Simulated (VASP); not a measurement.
Write the native input for VASP 6.6.1 that does the following.

| Property | Result |
| --- | --- |
| Task | single point |
| Functional | PBE |
| Potentials or basis | VASP PAW PBE potentials, release 64 (Co, Y_sv) |
| Cutoff | 520 eV |
| k mesh | 4 × 4 × 4 |
| Occupations | fermi-dirac, width 0.1594 eV |
| Spin | no spin polarisation |
| Dipole correction | no |
| Further INCAR settings | LREAL = Auto; ALGO = Normal; EDIFF = 1e-06; NBANDS = 88 |

The structure of YCo7 lies in POSCAR:

```
YCo7
1.0
    5.9570290000      0.0398770000     -0.0998240000
    0.0398770000      5.9506870000      0.0454170000
   -0.0998240000      0.0454170000      6.2807300000
Co Y
14 2
Direct
    0.7813025494      0.1710911766      0.4978785444
    0.8251327914      0.5178049124      0.8714148110
    0.9152223633      0.8566111383      0.2807700648
    0.4796923756      0.6747492069      0.8911355831
    0.6765902657      0.6898541744      0.5324694600
    0.4684116687      0.3635439466      0.6551237899
    0.3150455724      0.8107578876      0.4241379682
    0.4834476430      0.5599049860      0.2575108771
    0.9567816611      0.2116784163      0.1706056298
    0.2059889031      0.4226882843      0.8855698587
    0.0786563246      0.4968808088      0.5459904055
    0.5134048080      0.9631904381      0.7026632858
    0.1835869636      0.1568523309      0.4599265975
    0.1129119666      0.5884276969      0.1614331632
    0.5178291085      0.1139118625      0.1173975886
    0.0569122792      0.9366386403      0.8464658370
```

The input as run:

INCAR

```
PREC = Accurate
ENCUT = 520
EDIFF = 1E-6
ISMEAR = -1
SIGMA = 0.1594
LREAL = Auto
LASPH = True
NELM = 80
ALGO = Normal
ISIF = 2
LWAVE = False
LCHARG = False
GGA = PE
NBANDS = 88
```

KPOINTS

```
regular mesh
0
Gamma
  4 4 4
```

Potentials or basis: VASP PAW PBE potentials, release 64 (Co, Y_sv).

Launch:

```console
$ cat potpaw_PBE.64/Co/POTCAR potpaw_PBE.64/Y_sv/POTCAR > POTCAR
$ mpirun -np 1 vasp_std > vasp.out
```

It gave:

```
Pressure               : -0.4 GPa
Largest force          : 2.907 eV/Å
Band gap on the k mesh : zero (bands 74 and 75 overlap by 0.05 eV)
```

Caveat: the atoms stand as in a frame of molecular dynamics; the run has no spin polarisation.

It took 54 min on 1 thread of Intel(R) Xeon(R) 6975P-C (Granite Rapids), on a shared host, peak memory 0.6 GiB.
